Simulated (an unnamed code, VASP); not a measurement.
**Two plane-wave programs on PdCl4**

```
Pd Cl
1.0
     2.81467    0.00000    0.00000
     0.00000    7.58548    0.00000
     0.00000    0.00000   10.34654
Pd Cl
1 4
Direct
  0.50000 0.50000 0.50000
  0.50000 0.71509 0.65771
  0.50000 0.28491 0.65771
  0.50000 0.71509 0.34229
  0.50000 0.28491 0.34229
```

Alike in both runs: functional PBE; k mesh 12 × 4 × 4; occupations gaussian, width 0.1 eV; no spin polarisation.

The unnamed code relaxed the structure, and its values are those at the end. VASP's run is a single point on that final structure, the one shown.

```csv
,VASP,unnamed code
version,VASP 6.6.1,unnamed code
potentials or method,"VASP PAW PBE potentials, release 64 (Pd, Cl)","scalar-relativistic, plane waves, PAW"
plane-wave cutoff (eV),520,420
valence electrons in the cell,38,46
```

|  | VASP | unnamed code | unnamed code less VASP |
| --- | --- | --- | --- |
| gap on the k mesh at the Fermi level (eV) | none | none | - |
| rms of the force components (eV/Å) | 0.015 | 0.001 | -0.0139 |

A gap of «none» marks a metal or a gap that the smearing closes. VASP's potentials hold 38 valence electrons a cell and the unnamed code's 46, so a difference there can come from the potentials and not from the codes.

Cost of the runs:

|  | unnamed code | VASP |
| --- | --- | --- |
| wall time | 138 s | not given |
| run on | 1 thread | 1 core |
| processor | Arm Neoverse V2 | AMD EPYC 9R45 (Zen 5) |
| launch command | `dft run input.yaml --threads 1 --pin off --max-ram 2560MiB --backend cpu --events-out ev --progress --plain --runs-dir out` | `mpirun -np 1 vasp_std > vasp.out` |

Each run was timed once on a host shared with other jobs, which can slow it. The unnamed code's time covers its whole relaxation, of 7 steps. The unnamed code was a development build.
